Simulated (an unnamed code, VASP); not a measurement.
**MnAgC6N6 in VASP and in the unnamed code**

```
Mn Ag C N
1.0
     0.00000    5.22800    5.22800
     5.22800    0.00000    5.22800
     5.22800    5.22800    0.00000
Mn Ag C N
1 1 6 6
Direct
  0.00000 0.00000 0.00000
  0.50000 0.50000 0.50000
  0.81465 0.18535 0.18535
  0.18535 0.81465 0.18535
  0.18535 0.18535 0.81465
  0.18535 0.81465 0.81465
  0.81465 0.18535 0.81465
  0.81465 0.81465 0.18535
  0.70275 0.29725 0.29725
  0.29725 0.70275 0.29725
  0.29725 0.29725 0.70275
  0.29725 0.70275 0.70275
  0.70275 0.29725 0.70275
  0.70275 0.70275 0.29725
```

Alike in both runs: task single point; functional PBE; k mesh 4 × 4 × 4; occupations gaussian, width 0.1 eV; collinear spin.

|  | VASP | unnamed code |
| --- | --- | --- |
| version | VASP 6.6.1 | unnamed code |
| potentials or method | VASP PAW PBE potentials, release 64 (Mn_sv, Ag_sv_GW, C, N) | scalar-relativistic, plane waves, PAW |
| plane-wave cutoff (eV) | 700 | 420 |
| valence electrons in the cell | 88 | 88 |

|  | VASP | unnamed code | unnamed code less VASP |
| --- | --- | --- | --- |
| gap on the k mesh at the Fermi level (eV) | none | none | - |
| pressure (GPa) | 2.9 | 2.8 | -0.13 |
| rms of the force components (eV/Å) | 0.372 | 0.566 | +0.1940 |
| net moment per atom (μB) | 0.29 | 0.29 | 0.000 |
| size of the moment on the site where the two differ most (μB) | 2.04 | 1.86 | -0.181 |

Site moments also hang on the region over which each program counts them. Atom by atom the forces differ by 0.205 eV/Å (rms over components). A gap of «none» marks a metal or a gap that the smearing closes.

Noted on VASP's run: the standard files for N, O and F lose accuracy on very short bonds.

Cost of the runs:

- unnamed code: 21 s of wall time on 1 thread of an Intel Xeon 6975P-C (Granite Rapids), started by `dft run input.yaml --threads 1 --pin off --max-ram 2560MiB --backend cpu --events-out ev --progress --plain --runs-dir out`.

Each time is that of a single run on a host shared with other jobs, which can slow it. A time includes anything else that the run computed. The unnamed code was a development build.
